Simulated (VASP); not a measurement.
TbGa2O3:

```xyz
6
Lattice="2.7831 -4.8048 0.0000 2.7831 4.8048 0.0000 -0.0197 0.0000 3.2173" Properties=species:S:1:pos:R:3 pbc="T T T"
Tb    0.0000    0.0000    0.0000
Ga    2.7831   -1.5760    0.0000
Ga    2.7831    1.5760    0.0000
O     2.7733    0.0000    1.6087
O     1.3817    2.4024    1.6087
O     1.3817   -2.4024    1.6087
```

The cell was generated, and may not be a known phase.

| Property | Result |
| --- | --- |
| Program | VASP 6.6.1 |
| Task | relaxation of cell and atoms |
| Functional | PBE |
| Potentials or basis | VASP PAW PBE potentials, release 64 (Tb_3, Ga_d, O), 4f in core |
| Cutoff | 600 eV |
| k mesh | 4 × 4 × 5 |
| Occupations | gaussian, width 0.2 eV |
| Spin | no spin polarisation |

At the start: pressure -7.7 GPa; volume 14.34 Å³/atom.

Task: Where does the relaxation end?

Result: Over 7 steps the energy falls by 60.3 meV/atom and the volume is 13.32 Å³/atom (-7.1 %); space group P6/mmm (No. 191, to 0.1 Å) before, C2/m (No. 12, to 0.1 Å).

The path:
```tsv
step	energy change (eV)	largest force (eV/Å)	pressure (GPa)	volume (Å³)
1	0.0000	0.1584	-7.70	86.05
2	-0.3266	0.1742	2.92	77.63
3	-0.3323	0.1721	1.56	78.55
4	-0.3323	0.1718	1.35	78.70
5	-0.3522	0.0995	0.11	79.70
6	-0.3569	0.0364	-0.88	80.51
7	-0.3617	0.0184	-0.16	79.93
```

Final structure:
```xyz
6
Lattice="2.7995 -4.8389 -0.0177 2.7995 4.8389 -0.0177 -0.0392 0.0000 2.9505" Properties=species:S:1:pos:R:3 pbc="T T T"
Tb    2.7995    4.8389   -0.0177
Ga    2.7995   -1.6142   -0.0177
Ga    2.7603    1.6142    2.9328
O     2.7799    0.0000    1.4575
O     1.3802    2.4194    1.4664
O     4.1797    2.4194    1.4487
```

Caveat: the k points lie up to 0.43 Å⁻¹ apart in the final cell, too coarse for converged energies and pressures of a metal; an odd number of electrons without spin polarisation forces a metal; a magnetic or distorted state may lie lower; the run has no spin polarisation.

The PBE cell relaxation behind this (6 atoms in its input) took 6 min of wall time on one MPI rank of Intel Xeon 6975P-C (Granite Rapids). The command was `mpirun -np 1 vasp_std > vasp.out`. The host was shared, so the time is rough.
